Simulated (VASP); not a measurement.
# MgSe (P6_3mc) in VASP: further runs, part 4 of 4

VASP 6.6.1.

## (6) Electric field gradients, PBE (volume scaled by 1.02)

INCAR

```
SYSTEM = MgSe
ALGO     = Normal         ! electronic algorithm
EDIFF    = 1E-8           ! SCF threshold, eV
ENCUT    = 520            ! plane-wave cutoff, eV
GGA      = PE             ! functional
GGA_COMPAT= .FALSE.      
ISIF     = 2              ! what is computed and relaxed
ISMEAR   = -1             ! smearing method
LASPH    = .TRUE.         ! aspherical terms in the spheres
LCHARG   = .FALSE.        ! write CHGCAR
LEFG     = .TRUE.       
LREAL    = .FALSE.        ! projectors in reciprocal space
LWAVE    = .FALSE.        ! write WAVECAR
NBANDS   = 16             ! bands
NELM     = 120            ! most SCF steps
PREC     = Accurate       ! precision mode
SIGMA    = 0.01           ! smearing width, eV
```

KPOINTS

```
k-points
0
G
  7 7 4
  0 0 0
```

POSCAR

```
MgSe
1.0
    4.2494247646      0.0000000000      0.0000000000
   -2.1247123823      3.6801097976      0.0000000000
    0.0000000000      0.0000000000      6.8618629723
Mg Se
2 2
Direct
    0.6666666667      0.3333333333      0.4983122400
    0.3333333333      0.6666666667      0.9983122400
    0.6666666667      0.3333333333      0.8766877600
    0.3333333333      0.6666666667      0.3766877600
```

Potentials or basis: VASP PAW PBE potentials, release 64 (Mg, Se).

The run is started by

```bash
$ cat potpaw_PBE.64/Mg/POTCAR potpaw_PBE.64/Se/POTCAR > POTCAR
$ mpirun -np 1 vasp_std > vasp.out
```

OUTCAR:

```text
SYSTEM = MgSe
   EDIFF = 1E-8
   ENCUT = 520
   GGA = PE
   ISIF = 2
   ISMEAR = -1
   LASPH = .TRUE.
   LREAL = .FALSE.
   NELM = 120
   PREC = Accurate

 ion  position               nearest neighbor table
   1  0.667  0.333  0.498-   4 2.59   4 2.59   4 2.59   3 2.60
   2  0.333  0.667  0.998-   3 2.59   3 2.59   3 2.59   4 2.60
   3  0.667  0.333  0.877-   2 2.59   2 2.59   2 2.59   1 2.60
   4  0.333  0.667  0.377-   1 2.59   1 2.59   1 2.59   2 2.60

  LATTYP: Found a hexagonal cell.
 ALAT       =     4.2494247646
 C/A-ratio  =     1.6147745524

  Lattice vectors:

 A1 = (   4.2494247646,   0.0000000000,   0.0000000000)
 A2 = (  -2.1247123823,   3.6801097976,   0.0000000000)
 A3 = (   0.0000000000,   0.0000000000,   6.8618629723)

Analysis of symmetry for initial positions (statically):
=====================================================================
 Subroutine PRICEL returns:
 Original cell was already a primitive cell.

 Routine SETGRP: Setting up the symmetry group for a
 hexagonal supercell.

 Subroutine GETGRP returns: Found 12 space group operations
 (whereof  6 operations were pure point group operations)
 out of a pool of 24 trial point group operations.

The static configuration has the point symmetry C_3v.
 The point group associated with its full space group is C_6v.

Analysis of symmetry for dynamics (positions and initial velocities):
=====================================================================
 Subroutine PRICEL returns:
 Original cell was already a primitive cell.

 Routine SETGRP: Setting up the symmetry group for a
 hexagonal supercell.

 Subroutine GETGRP returns: Found 12 space group operations
 (whereof  6 operations were pure point group operations)
 out of a pool of 24 trial point group operations.

The dynamic configuration has the point symmetry C_3v.
 The point group associated with its full space group is C_6v.

 Subroutine INISYM returns: Found 12 space group operations
 (whereof  6 operations are pure point group operations),
 and found     1 'primitive' translations

----------------------------------------------------------------------------------------

                                     Primitive cell

  volume of cell :     107.3082

  direct lattice vectors                    reciprocal lattice vectors
     4.249424765  0.000000000  0.000000000     0.235325969  0.135865511  0.000000000
    -2.124712382  3.680109798  0.000000000     0.000000000  0.271731023  0.000000000
     0.000000000  0.000000000  6.861862972     0.000000000  0.000000000  0.145733018

  length of vectors
     4.249424765  4.249424765  6.861862972     0.271731023  0.271731023  0.145733018

  position of ions in fractional coordinates (direct lattice)
     0.666666667  0.333333333  0.498312240
     0.333333333  0.666666667  0.998312240
     0.666666667  0.333333333  0.876687760
     0.333333333  0.666666667  0.376687760

  ion indices of the primitive-cell ions
   primitive index   ion index
                 1           1
[... 89 lines left out ...]
   ISMEAR =    -1;   SIGMA  =   0.01  broadening in eV -4-tet -1-fermi 0-gaus
   EFERMI_NEDOS =   21; number of points for ismear=-14 and -15
   IALGO  =     38    algorithm
   IMIX   =      4    mixing-type and parameters
     AMIX     =   0.40;   BMIX     =  1.00
     AMIX_MAG =   1.60;   BMIX_MAG =  1.00
  volume/ion in A,a.u.               =      26.83       181.04
  Fermi-wavevector in a.u.,A,eV,Ry     =   0.868101  1.640474 10.253353  0.753600
  Thomas-Fermi vector in A             =   1.986731
   LORBIT       =      0    0 simple, 1 ext, 2 COOP (PROOUT), +10 PAW based schemes
   GGA     = PE    functional components
   LHFCALC =     F    Hartree Fock is set to
   AEXX    =    0.0000 exact exchange contribution
   IVDW    =     0    specifies the selected vdW correction
   LEPSILON=     F    determine dielectric tensor
   LRPA    =     F    only Hartree local field effects (RPA)
 non-spin polarized calculation
  energy-cutoff  :      520.00
  volume of cell :      107.31
 maximum number of plane-waves:      2904
 NGX is ok and might be reduce to    32
   NGX = 15   NGY = 15   NGZ = 25

 number of electron      15.9999999 magnetization

 Free energy of the ion-electron system (eV)
  ---------------------------------------------------
  ext. energy  EPLUGINS =         0.00000000
  ---------------------------------------------------
  free energy    TOTEN  =       -15.06001238 eV

  energy without entropy =      -15.06001238  energy(sigma->0) =      -15.06001238

 E-fermi :   0.8149     XC(G=0):  -8.0973

 val. band max:        0.6111386763   @ k =   0.0000   0.0000   0.0000
 cond. band min:       3.1835969439   @ k =   0.0000   0.0000   0.0000
 fundamental gap:      2.5724582676
 Fermi energy:         0.8149471730

 k-point     1 :       0.0000    0.0000    0.0000
  band No.  band energies     occupation
      1     -10.9935      2.00000
      2     -10.4410      2.00000
      3      -2.5692      2.00000
      4       0.1224      2.00000
      5       0.1224      2.00000
      6       0.5520      2.00000
[... 433 lines left out ...]
      3      -2.2142      2.00000
      4      -2.2142      2.00000
      5      -1.1487      2.00000
      6      -1.1487      2.00000
[... 8 lines left out ...]
     15       8.9701      0.00000
     16       8.9701      0.00000

------------------------ aborting loop because EDIFF is reached ----------------------------------------

  FORCE on cell =-STRESS in cart. coord.  units (eV):
  Direction    XX          YY          ZZ          XY          YZ          ZX
  --------------------------------------------------------------------------------------
  -------------------------------------------------------------------------------------
  Total        0.0871391      0.0871391      0.0829028      0.0000000     -0.0000000      0.0000000
  in kB        1.3010399      1.3010399      1.2377894      0.0000000     -0.0000000      0.0000000
  external PRESSURE =       1.2799564 kB  Pullay stress =       0.0000000 kB

 VOLUME and BASIS-vectors are now :
 -----------------------------------------------------------------------------
  energy-cutoff  :      520.00
  volume of cell :      107.31
      direct lattice vectors                 reciprocal lattice vectors
     4.249424765  0.000000000  0.000000000     0.235325969  0.135865511  0.000000000
    -2.124712382  3.680109798  0.000000000     0.000000000  0.271731023  0.000000000
     0.000000000  0.000000000  6.861862972     0.000000000  0.000000000  0.145733018

 POSITION                                       TOTAL-FORCE (eV/Angst)
 -----------------------------------------------------------------------------------
      2.12471      1.22670      3.41935         0.000000      0.000000     -0.008210
     -0.00000      2.45341      6.85028        -0.000000     -0.000000     -0.008210
      2.12471      1.22670      6.01571         0.000000      0.000000      0.008210
     -0.00000      2.45341      2.58478        -0.000000      0.000000      0.008210
 -----------------------------------------------------------------------------------
    total drift:                               -0.000000     -0.000000     -0.000255

  FREE ENERGIE OF THE ION-ELECTRON SYSTEM (eV)
  ---------------------------------------------------
  free  energy   TOTEN  =       -15.0600123848 eV

  energy  without entropy=      -15.0600123848  energy(sigma->0) =      -15.06001238

 Electric field gradients (V/A^2)
---------------------------------------------------------------------
 ion       V_xx      V_yy      V_zz      V_xy      V_xz      V_yz
---------------------------------------------------------------------
   1      -0.395    -0.395     0.790     0.000    -0.000     0.000
   2      -0.395    -0.395     0.790     0.000     0.000    -0.000
   3       0.545     0.545    -1.090    -0.000    -0.000     0.000
   4       0.545     0.545    -1.090    -0.000     0.000    -0.000
---------------------------------------------------------------------

 Electric field gradients after diagonalization (V/A^2)
 (convention: |V_zz| > |V_xx| > |V_yy|)
----------------------------------------------------------------------
 ion       V_xx      V_yy      V_zz     asymmetry (V_yy - V_xx)/ V_zz
----------------------------------------------------------------------
   1      -0.395    -0.395     0.790       0.000
   2      -0.395    -0.395     0.790       0.000
   3       0.545     0.545    -1.090       0.001
   4       0.545     0.545    -1.090       0.001
----------------------------------------------------------------------

           NMR quadrupolar parameters

 Cq : quadrupolar parameter    Cq=e*Q*V_zz/h
 eta: asymmetry parameters     (V_yy - V_xx)/ V_zz
 Q  : nuclear electric quadrupole moment in mb (millibarn)
----------------------------------------------------------------------
 ion       Cq(MHz)       eta       Q (mb)
----------------------------------------------------------------------
   1       0.002       0.000       1.000
   2       0.002       0.000       1.000
   3      -0.003       0.001       1.000
   4      -0.003       0.001       1.000
----------------------------------------------------------------------
```

It took 50 s on 1 thread of AMD EPYC 7R43 (Zen 3), shared host; peak memory 0.2 GiB.

Results:

* Free energy: -15.0600 eV
* Pressure: 0.1 GPa
* Largest force: 0.008 eV/Å
* Band gap on the k mesh: 2.57 eV, direct

Forces on the atoms (eV/Å):
```
Mg   0.000  0.000 -0.008
Mg   0.000  0.000 -0.008
Se   0.000  0.000  0.008
Se   0.000  0.000  0.008
```

Electric field gradients, principal values (V/Å²):
| atom | least | middle | greatest (by size) |
| --- | --- | --- | --- |
| 1 Mg | -0.395 | -0.395 | 0.790 |
| 2 Mg | -0.395 | -0.395 | 0.790 |
| 3 Se | 0.545 | 0.545 | -1.090 |
| 4 Se | 0.545 | 0.545 | -1.090 |

Caveat: without QUAD_EFG the Cq values of the log hold for a quadrupole moment of 1 mb, not for the nuclei.

## (7) Summary

| cell | gap on the mesh (eV) | pressure (GPa) | largest force (eV/Å) |
| --- | --- | --- | --- |
| a = 4.306, b = 4.306, c = 6.817 Å, angles 90.0, 90.0, 120.0°, 4 atoms | 2.46 | -0.7 | 0.13 |
| a = 4.164, b = 4.164, c = 6.725 Å, angles 90.0, 90.0, 120.0°, 4 atoms | 2.84 | 3.3 | 0.01 |
| a = 4.207, b = 4.207, c = 6.794 Å, angles 90.0, 90.0, 120.0°, 4 atoms | 2.70 | 1.6 | 0.01 |
| a = 4.249, b = 4.249, c = 6.862 Å, angles 90.0, 90.0, 120.0°, 4 atoms | 2.57 | 0.1 | 0.01 |

Alike in all rows: task electric field gradients; level PBE; potentials or basis VASP PAW PBE potentials, release 64 (Mg, Se); no spin polarisation; k mesh 7 × 7 × 4; cutoff (eV) 520; smearing fermi-dirac 0.01 eV.

Absolute energies hang on the potentials; compare differences alone.
